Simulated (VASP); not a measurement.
GaN: single point with HSE06

Crystal: GaN.

```
Ga N
1.0
     0.00000    2.13524    2.13524
     2.13524    0.00000    2.13524
     2.13524    2.13524    0.00000
Ga N
1 1
Cartesian
  0.0000 0.0000 0.0000
  2.1352 2.1352 2.1352
```

```
Program                            : VASP 6.6.1
Task                               : single point
Functional                         : HSE06
Potentials or basis                : VASP PAW PBE potentials, release 64 (Ga_d, N)
Cutoff                             : 520 eV
k mesh                             : 6 × 6 × 6
Occupations                        : fermi-dirac, width 0.05 eV
Spin                               : no spin polarisation
Dipole correction                  : no
Grid for exact exchange (PRECFOCK) : Normal
Further INCAR settings             : ALGO = Normal; EDIFF = 1e-06; NBANDS = 16
Share of exact exchange            : 0.25
Screening parameter                : 0.2079 1/Å
```

- Pressure: -9.0 GPa
- Band gap on the k mesh: 1.61 eV (least direct gap 3.63 eV)

Levels at points of the mesh, in eV from the valence-band top:
```
           k point  band 7  band 8  band 9  band 10  band 11  band 12
(0.00, 0.00, 0.00)   -0.50   -0.50   -0.50     3.13    15.91    15.91
(0.50, 0.00, 0.00)   -8.77   -0.23   -0.23     5.77    10.38    10.38
(0.50, 0.50, 0.00)   -7.48   -3.17   -3.17     1.61     8.87    13.63
```

It took 28 min on 1 thread of AMD EPYC 7R13 Processor (Zen 3) (shared host), peak memory 0.22 GiB.

Caveat: the k points lie up to 0.42 Å⁻¹ apart; the PAW data sets were made with another functional, which shifts forces and pressure a little. A k mesh can miss the band edges.
